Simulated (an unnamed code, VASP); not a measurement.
**One calculation of K, two programs**

The input INCAR:

```
AGGAC = 1.0 ; AGGAX = 1.0
ALDAC = 0.0 ; ALDAX = 1.0
ALGO = Normal ; EDIFF = 1E-7
EDIFFG = -0.01 ; ENCUT = 600
GGA = B5 ; IBRION = 2
ISIF = 3 ; ISMEAR = -1
LASPH = T ; LCHARG = F
LREAL = F ; LWAVE = F
NELM = 80 ; NSW = 80
PREC = Accurate ; SIGMA = 0.1
```

KPOINTS

```
k-points
0
Gamma
  8 8 2
```

The input POSCAR:

```
K
1.0
    4.6549393048      0.0000000000      0.0000000000
   -2.3274696524      4.0312956910      0.0000000000
    0.0000000000      0.0000000000     15.2030317694
K
4
Direct
    0.0000000000      0.0000000000      0.0000000000
    0.0000000000      0.0000000000      0.5000000000
    0.3333333333      0.6666666667      0.2500000000
    0.6666666667      0.3333333333      0.7500000000
```

Input for the unnamed code:

```yaml
crystal:
  lattice:
    - [4.6549393048, 0.0, 0.0]
    - [-2.3274696524, 4.031295691, 0.0]
    - [0.0, 0.0, 15.2030317694]
  atoms:
    - { symbol: K, position: [0.0, 0.0, 0.0] }
    - { symbol: K, position: [0.0, 0.0, 0.5] }
    - { symbol: K, position: [0.3333333333, 0.6666666667, 0.25] }
    - { symbol: K, position: [0.6666666667, 0.3333333333, 0.75] }
hamiltonian:
  xc: blyp
  pseudopotentials:
    kind: paw
    paw:
      K: "pseudopotentials/K.paw"
basis:
  ecutwfc: 420
  fft_grid_basis: typed
kpoints:
  mp_grid: { grid: [8, 8, 2], shift: [0, 0, 0] }
magnetization:
  spin_polarized: false
scf:
  occupations: { method: fermi_dirac, width: 0.1 }
relax:
  max_steps: 60
  f_tol: 0.01
  cell: {}
```

Alike in both runs: task relaxation of cell and atoms; functional BLYP; k mesh 8 × 8 × 2; occupations fermi-dirac, width 0.1 eV; no spin polarisation.

|  | VASP | unnamed code |
| --- | --- | --- |
| version | VASP 6.6.1 | unnamed code |
| potentials or method | VASP PAW PBE potentials, release 64 (K_sv) | plane waves (420 eV) with PAW, scalar-relativistic |
| plane-wave cutoff (eV) | 600 | 420 |
| valence electrons in the cell | 36 | 36 |

|  | VASP | unnamed code | unnamed code less VASP |
| --- | --- | --- | --- |
| relaxed volume (Å³/atom) | 76.18 | 75.88 | -0.302 |
| relaxed length of the cell vector where the two differ most in proportion (Å) | 15.521 | 15.490 | -0.0305 |

VASP's potentials were made for PBE, not for BLYP.

How long it took:

|  | unnamed code | VASP |
| --- | --- | --- |
| wall time | 12 s | not given |
| run on | 2 threads | 1 core |
| processor | Arm Neoverse V1 | Intel Xeon Platinum 8488C (Sapphire Rapids) |
| launch command | `dft run input.yaml --threads 2 --pin off --max-ram 5120MiB --backend cpu --events-out ev --progress --plain --runs-dir out` | `mpirun -np 1 vasp_std > vasp.out` |

Each run was timed once on a host shared with other jobs, which can slow it. The unnamed code's time covers its whole relaxation, of 4 steps. The unnamed code was a development build.
